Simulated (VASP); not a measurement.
Set up this calculation in VASP 6.6.1, as the native input.

| Item | Value |
| --- | --- |
| Task | single point |
| Functional | r2SCAN |
| Potentials or basis | VASP PAW PBE potentials, release 64 (Hf_pv, C) |
| Cutoff | 520 eV |
| k mesh | 12 × 12 × 8 |
| Occupations | gaussian, width 0.05 eV |
| Spin | no spin polarisation |
| Dipole correction | no |
| Further INCAR settings | ALGO = Normal; EDIFF = 1e-06; NBANDS = 22 |

HfC:

```xyz
4
Lattice="3.3299 0.0000 0.0000 -1.6650 2.8838 0.0000 0.0000 0.0000 5.2275" Properties=species:S:1:pos:R:3 pbc="T T T"
Hf    0.0000    1.9225    1.3069
Hf    1.6650    0.9613    3.9206
C     0.0000    0.0000    0.0000
C     0.0000    0.0000    2.6137
```

These files were run (other wordings do the same):

POSCAR

```
HfC
1.0
    3.3299329653      0.0000000000      0.0000000000
   -1.6649664827      2.8838065409      0.0000000000
    0.0000000000      0.0000000000      5.2274907433
Hf C
2 2
Direct
    0.3333333333      0.6666666667      0.2500000000
    0.6666666667      0.3333333333      0.7500000000
    0.0000000000      0.0000000000      0.0000000000
    0.0000000000      0.0000000000      0.5000000000
```

INCAR.step1

```
SYSTEM = HfC
ALGO = Normal
EDIFF = 1E-4
ENCUT = 520
GGA = PE
ISMEAR = 0
LASPH = .TRUE.
LCHARG = .FALSE.
LREAL = .FALSE.
LWAVE = .TRUE.
NBANDS = 22
NELM = 60
PREC = Accurate
SIGMA = 0.05
```

INCAR.step2

```
SYSTEM = HfC
ALGO = Normal
EDIFF = 1E-6
ENCUT = 520
ISIF = 2
ISMEAR = 0
ISTART = 1
LASPH = .TRUE.
LCHARG = .FALSE.
LMIXTAU = .TRUE.
LREAL = .FALSE.
LWAVE = .FALSE.
METAGGA = R2SCAN
NBANDS = 22
NELM = 60
PREC = Accurate
SIGMA = 0.05
```

KPOINTS

```
k-points
0
G
  12 12 8
  0 0 0
```

Potentials or basis: VASP PAW PBE potentials, release 64 (Hf_pv, C).

Command:

```sh
$ cat potpaw_PBE.64/Hf_pv/POTCAR potpaw_PBE.64/C/POTCAR > POTCAR
$ cp INCAR.step1 INCAR
$ mpirun -np 1 vasp_std > vasp.out
$ cp INCAR.step2 INCAR
$ mpirun -np 1 vasp_std > vasp.out
```

It gave:

```
Pressure               : -3.1 GPa
Band gap on the k mesh : zero (bands 14 and 15 overlap by 1.53 eV)
```

Caveat: the cell stands under tension; the PAW data sets were made with another functional, which shifts forces and pressure a little; spin-orbit coupling is left out, which moves the levels of the heavy elements.

Run time: 3.9 min on 1 thread of Intel(R) Xeon(R) 6975P-C (Granite Rapids), on a shared host, peak memory 0.25 GiB.
